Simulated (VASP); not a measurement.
## Cu3HO: single point with LDA

The system is Cu3HO.

```
CELL_PARAMETERS angstrom
3.93607 0.00000 0.00000
0.00000 3.93607 0.00000
0.00000 0.00000 3.93607
ATOMIC_POSITIONS crystal
O 0.00000 0.00000 0.00000
H 0.50000 0.50000 0.50000
Cu 0.50000 0.50000 0.00000
Cu 0.50000 0.00000 0.50000
Cu 0.00000 0.50000 0.50000
```

```
Program             : VASP 6.6.1
Task                : single point
Functional          : LDA
Potentials or basis : VASP PAW LDA potentials, release 64 (O, H, Cu)
Cutoff              : 600 eV
k mesh              : 4 × 4 × 4
Occupations         : gaussian, width 0.05 eV
Spin                : no spin polarisation
```

* Pressure: -26.4 GPa
* Band gap on the k mesh: 0.48 eV (least direct gap 0.75 eV)

Levels at points of the mesh, in eV from the valence-band top:
```csv
k point,band 16,band 17,band 18,band 19,band 20,band 21,band 22,band 23,band 24,band 25
"(0.00, 0.00, 0.00)",-1.28,-0.89,-0.89,-0.89,-0.78,4.24,4.24,4.24,5.20,5.77
"(0.50, 0.00, 0.00)",-1.32,-1.11,-0.88,-0.32,-0.32,0.48,5.00,5.00,6.02,7.20
"(0.50, 0.50, 0.00)",-1.19,-1.08,-0.71,-0.71,-0.01,2.55,2.55,2.98,5.75,7.67
"(0.50, 0.50, 0.50)",-1.10,-1.10,-0.88,-0.88,-0.88,2.50,2.50,2.50,5.28,5.28
```

Wall time 20 s on 1 thread of Intel Xeon 8481C, on a shared host, peak memory 0.16 GiB.

Caveat: the cell stands under tension; semilocal functionals underestimate gaps, and a narrow one can read as zero. A k mesh can miss the band edges.
